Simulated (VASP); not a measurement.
Crystal: Hg.

```
Hg
1.0
     6.13616    0.00000    0.00000
     0.00000    6.13616    0.00000
     0.00000    0.00000    6.13616
Hg
8
Direct
  0.00000 0.00000 0.00000
  0.50000 0.25000 0.00000
  0.50000 0.75000 0.00000
  0.00000 0.50000 0.25000
  0.25000 0.00000 0.50000
  0.75000 0.00000 0.50000
  0.50000 0.50000 0.50000
  0.00000 0.50000 0.75000
```

```yaml
Program: VASP 6.6.1
Task: relaxation of cell and atoms
Functional: PBE
Dispersion: D3(BJ)
Potentials_or_basis: VASP PAW PBE potentials, release 64 (Hg)
Cutoff: 600 eV
k_mesh: 4 × 4 × 4
Occupations: fermi-dirac, width 0.02 eV
Spin: no spin polarisation
```

At the start: pressure -0.9 GPa; volume 28.88 Å³/atom.

Q: Where does the relaxation end?

A: Over 6 steps the energy falls by 9.5 meV/atom and the volume is 25.96 Å³/atom (-10.1 %); space group Pm-3n (No. 223, to 0.1 Å) before and after.

Step by step:
| step | energy change (eV) | largest force (eV/Å) | pressure (GPa) | volume (Å³) |
| --- | --- | --- | --- | --- |
| 1 | 0.0000 | 0.0000 | -0.87 | 231.04 |
| 2 | -0.0252 | 0.0000 | -0.66 | 225.83 |
| 3 | -0.0528 | 0.0000 | -0.65 | 218.48 |
| 4 | -0.0727 | 0.0000 | 0.37 | 204.24 |
| 5 | -0.0754 | 0.0000 | -0.16 | 209.17 |
| 6 | -0.0764 | 0.0000 | -0.03 | 207.66 |

Final structure:
```yaml
crystal:
  lattice:
    - [5.92178, 0.00000, 0.00000]
    - [0.00000, 5.92178, 0.00000]
    - [0.00000, 0.00000, 5.92178]
  atoms:
    - { symbol: Hg, position: [0.00000, 0.00000, 0.00000] }
    - { symbol: Hg, position: [0.50000, 0.25000, 0.00000] }
    - { symbol: Hg, position: [0.50000, 0.75000, 0.00000] }
    - { symbol: Hg, position: [0.00000, 0.50000, 0.25000] }
    - { symbol: Hg, position: [0.25000, 0.00000, 0.50000] }
    - { symbol: Hg, position: [0.75000, 0.00000, 0.50000] }
    - { symbol: Hg, position: [0.50000, 0.50000, 0.50000] }
    - { symbol: Hg, position: [0.00000, 0.50000, 0.75000] }
```

The PBE+D3(BJ) cell relaxation behind this (8 atoms in its input) took 11 min (wall time) on one MPI rank of Intel Xeon Platinum 8259CL (Skylake/Cascade Lake). The command was `mpirun -np 1 vasp_std > vasp.out`. The host was shared with other jobs.
